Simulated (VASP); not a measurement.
Runs of VASP 6.6.1 on HfO2. The structure is that of space group Fm-3m (No. 225), or close to it. The cells are those of the table. 

| task | level | potentials or basis | cell | gap on the mesh (eV) | pressure (GPa) | relaxed volume (Å³/atom) |
| --- | --- | --- | --- | --- | --- | --- |
| single point | revPBE+D3(BJ) | VASP PAW PBE potentials, release 64 (Hf_pv, O) | a = 3.589 Å, angles 60.0°, 3 atoms | 3.88 | -4.1 | - |
| relaxation of cell and atoms | LDA | VASP PAW LDA potentials, release 64 (Hf_pv, O) | relaxed from a = 3.617 Å, angles 60.0°, 3 atoms | 3.74 | 0.0 | (a) |
| relaxation of cell and atoms | revPBE+D3(BJ) | VASP PAW PBE potentials, release 64 (Hf_pv, O) | relaxed from a = 3.617 Å, angles 60.0°, 3 atoms | 3.92 | 0.1 | 10.71 |
| single point | RPBE | VASP PAW PBE potentials, release 64 (Hf_pv, O) | a = 3.630 Å, angles 60.0°, 3 atoms | (c) | -3.8 | - |
| single point | PBE+D3(BJ) | VASP PAW PBE potentials, release 64 (Hf_pv, O) | a = 3.587 Å, angles 60.0°, 3 atoms | (b) | -3.9 | - |

Alike in all rows: no spin polarisation; k mesh 6 × 6 × 6; cutoff (eV) 600; smearing gaussian 0.01 eV.

Task: Fill in the values left out.

Result: (a) 10.29; (b) 3.80; (c) 3.81.

Caveats: spin-orbit coupling is left out, which moves the levels of the heavy elements; the cell stands under tension (at least some runs); the PAW data sets were made with another functional, which shifts forces and pressure a little (at least some runs).

A k mesh can miss the band edges, and the runs leave out spin-orbit coupling on Hf.

Wall-clock times with 3 atoms in the input: PBE+D3(BJ) single point, 27 s; revPBE+D3(BJ) single point, 30 s; RPBE single point, 30 s; revPBE+D3(BJ) cell relaxation, 50 s; LDA cell relaxation, 53 s. They ran on one MPI rank of Intel Xeon (Emerald Rapids) or Intel Xeon 8481C. Launch command: `mpirun -np 1 vasp_std > vasp.out`. This isn't a like-for-like benchmark. The hosts were shared with other jobs, which can slow a run.
